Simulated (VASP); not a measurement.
# AlAs in VASP: further runs, part 2 of 2

VASP 6.6.1. Earlier steps stand in the parts before.

**3. Single point, PBE+D3(BJ) (layers slid over each other)**

Input file INCAR:

```
SYSTEM = AlAs
ALGO = Normal
DIPOL = 0.5 0.5 0.391
EDIFF = 1E-6
ENCUT = 400
GGA = PE
GGA_COMPAT = .FALSE.
IDIPOL = 3
ISIF = 2
ISMEAR = 0
IVDW = 12
LASPH = .TRUE.
LCHARG = .FALSE.
LDIPOL = .TRUE.
LREAL = .FALSE.
LWAVE = .FALSE.
NBANDS = 16
NELM = 120
NELMDL = -8
PREC = Accurate
SIGMA = 0.05
```

Input file KPOINTS:

```
k-points
0
G
  9 9 1
  0 0 0
```

Input file POSCAR:

```
AlAs
1.0
    4.0381638309      0.0000000000      0.0000000000
   -2.0190819154      3.4971524622      0.0000000000
    0.0000000000      0.0000000000     18.4172773539
Al As
2 2
Direct
    0.3333333333      0.6666666667      0.2692384212
    0.1111111111      0.8888888889      0.5368479371
    0.6666666667      0.3333333333      0.2443357894
    0.4444444444      0.5555555556      0.5119453053
```

Potentials or basis: VASP PAW PBE potentials, release 64 (Al, As).

Run with:

```sh
cat potpaw_PBE.64/Al/POTCAR potpaw_PBE.64/As/POTCAR > POTCAR
mpirun -np 1 vasp_std > vasp.out
```

It took 2.8 min on 1 thread of Intel Xeon 8481C, shared host; peak memory 0.32 GiB.

The run converged. Its results:

| Property | Result |
| --- | --- |
| Free energy | -17.4174 eV |
| Largest force | 0.089 eV/Å |
| Band gap on the k mesh | 0.91 eV (least direct gap 1.24 eV) |
| Dispersion energy per atom | -0.160 eV |

Forces on the atoms (eV/Å):
```
Al   0.005 -0.003  0.089
Al   0.007 -0.004 -0.033
As   0.011 -0.007  0.025
As  -0.023  0.013 -0.082
```

Levels at points of the mesh, in eV from the valence-band top:
```
           k point  band 6  band 7  band 8  band 9  band 10  band 11
(0.00, 0.00, 0.00)   -1.42   -0.53   -0.53    0.91     1.84     2.84
```

Caveat: the cell differs from its parent crystal (layers slid over each other).

**4. Single point, PBE+D3(BJ) (layers slid over each other)**

Input file INCAR:

```
SYSTEM = AlAs
PREC = Accurate
ENCUT = 400
EDIFF = 1E-6
ISMEAR = 0
SIGMA = 0.05
LREAL = .False.
LASPH = .True.
NELM = 120
ALGO = Normal
ISIF = 2
LWAVE = .False.
LCHARG = .False.
LDIPOL = .True.
IDIPOL = 3
DIPOL = 0.5 0.5 0.372
GGA = PE
IVDW = 12
NBANDS = 16
GGA_COMPAT = .False.
NELMDL = -8
```

Input file KPOINTS:

```
regular mesh
0
Gamma
  9 9 1
  0 0 0
```

Input file POSCAR:

```
AlAs
1.0
    4.0381638309      0.0000000000      0.0000000000
   -2.0190819154      3.4971524622      0.0000000000
    0.0000000000      0.0000000000     18.4172773539
Al As
2 2
Direct
    0.3333333333      0.6666666667      0.2692384212
    0.7777777778      0.2222222222      0.4999260845
    0.6666666667      0.3333333333      0.2443357894
    1.1111111111     -0.1111111111      0.4750234526
```

Potentials or basis: VASP PAW PBE potentials, release 64 (Al, As).

Run with:

```sh
cat potpaw_PBE.64/Al/POTCAR potpaw_PBE.64/As/POTCAR > POTCAR
mpirun -np 1 vasp_std > vasp.out
```

OUTCAR:

```text
SYSTEM = AlAs
   PREC = Accurate
   ENCUT = 400
   EDIFF = 1E-6
   ISMEAR = 0
   LREAL = .False.
   LASPH = .True.
   NELM = 120
   ISIF = 2
   GGA = PE
   IVDW = 12
   NELMDL = -8
 IVDW          = 12

 ion  position               nearest neighbor table
   1  0.333  0.667  0.269-   3 2.38   3 2.38   3 2.38
   2  0.778  0.222  0.500-   4 2.38   4 2.38   4 2.38
   3  0.667  0.333  0.244-   1 2.38   1 2.38   1 2.38
   4  0.111  0.889  0.475-   2 2.38   2 2.38   2 2.38

[... 663 lines left out ...]
  Direction    XX          YY          ZZ          XY          YZ          ZX
  --------------------------------------------------------------------------------------
  -------------------------------------------------------------------------------------
  Total      -0.01521     0.10104    -0.66054     0.10068    -0.02117     0.03667
  in kB      -0.09370     0.62240    -4.06896     0.62017    -0.13041     0.22587
  external pressure =       -1.18 kB  Pullay stress =        0.00 kB

 VOLUME and BASIS-vectors are now :
 -----------------------------------------------------------------------------
  energy-cutoff  :      400.00
  volume of cell :      260.09
      direct lattice vectors                 reciprocal lattice vectors
     4.038163831  0.000000000  0.000000000     0.247637303  0.142973464  0.000000000
    -2.019081915  3.497152462  0.000000000     0.000000000  0.285946927  0.000000000
     0.000000000  0.000000000 18.417277354     0.000000000  0.000000000  0.054296842

 POSITION                                       TOTAL-FORCE (eV/Angst)
 -----------------------------------------------------------------------------------
     -0.00000      2.33143      4.95864        -0.030127      0.017394      0.139559
      2.69211      0.77714      9.20728        -0.017077      0.009859     -0.061309
      2.01908      1.16572      4.50000         0.016337     -0.009432      0.020119
     -1.34605      3.10858      8.74864         0.030866     -0.017820     -0.098369
 -----------------------------------------------------------------------------------
    total drift:                               -0.000165      0.000095      0.000014

  FREE ENERGIE OF THE ION-ELECTRON SYSTEM (eV)
  ---------------------------------------------------
  free  energy   TOTEN  =       -17.5059093969 eV

  energy  without entropy=      -17.5059093969  energy(sigma->0) =      -17.50590940

 vacuum level on the upper side and lower side of the slab         2.310         3.895
```

OSZICAR:

```text
N       E                     dE             d eps       ncg     rms          rms(c)
DAV:   1     0.617595704362E+02    0.61760E+02   -0.41594E+03   800   0.567E+02
DAV:   2    -0.103522708879E+02   -0.72112E+02   -0.65011E+02  1144   0.110E+02
DAV:   3    -0.174797817236E+02   -0.71275E+01   -0.70545E+01  1120   0.378E+01
[... 17 lines left out ...]
DAV:  21    -0.167964573029E+02   -0.19137E-04   -0.10698E-06   936   0.325E-03    0.117E-03
DAV:  22    -0.167964742648E+02   -0.16962E-04   -0.83895E-07   952   0.282E-03    0.570E-04
DAV:  23    -0.167964757524E+02   -0.14876E-05   -0.58422E-08   800   0.805E-04    0.323E-04
DAV:  24    -0.167964772634E+02   -0.15110E-05   -0.11978E-07   760   0.941E-04    0.123E-04
DAV:  25    -0.167964773868E+02   -0.12343E-06   -0.20840E-08   952   0.413E-04
   1 F= -.17505909E+02 E0= -.17505909E+02  d E =-.271148E-15
```

Run time: 1.8 min. Hardware: 1 thread of Intel Xeon 8481C, shared host; peak memory 0.32 GiB.

What came out:

```yaml
Free_energy: -17.5059 eV
Largest_force: 0.144 eV/Å
Band_gap_on_the_k_mesh: 1.09 eV (least direct gap 1.35 eV)
Dispersion_energy_per_atom: -0.177 eV
```

Forces in eV/Å, atoms in the order of the input:
```
Al  -0.030  0.017  0.140
Al  -0.017  0.010 -0.061
As   0.016 -0.009  0.020
As   0.031 -0.018 -0.098
```

Caveat: the cell differs from its parent crystal (layers slid over each other).

**5. Summary**

```tsv
cell	gap on the mesh (eV)	largest force (eV/Å)
as given, atomic positions A	0.85	0.15
as given, atomic positions B	0.91	0.09
as given, atomic positions C	1.09	0.14
```

Alike in all rows: task single point; level PBE+D3(BJ); potentials or basis VASP PAW PBE potentials, release 64 (Al, As); no spin polarisation; k mesh 9 × 9 × 1; cutoff (eV) 400; smearing gaussian 0.05 eV.

Total energies depend on the potentials used, so only differences within one code and one set of settings carry meaning.
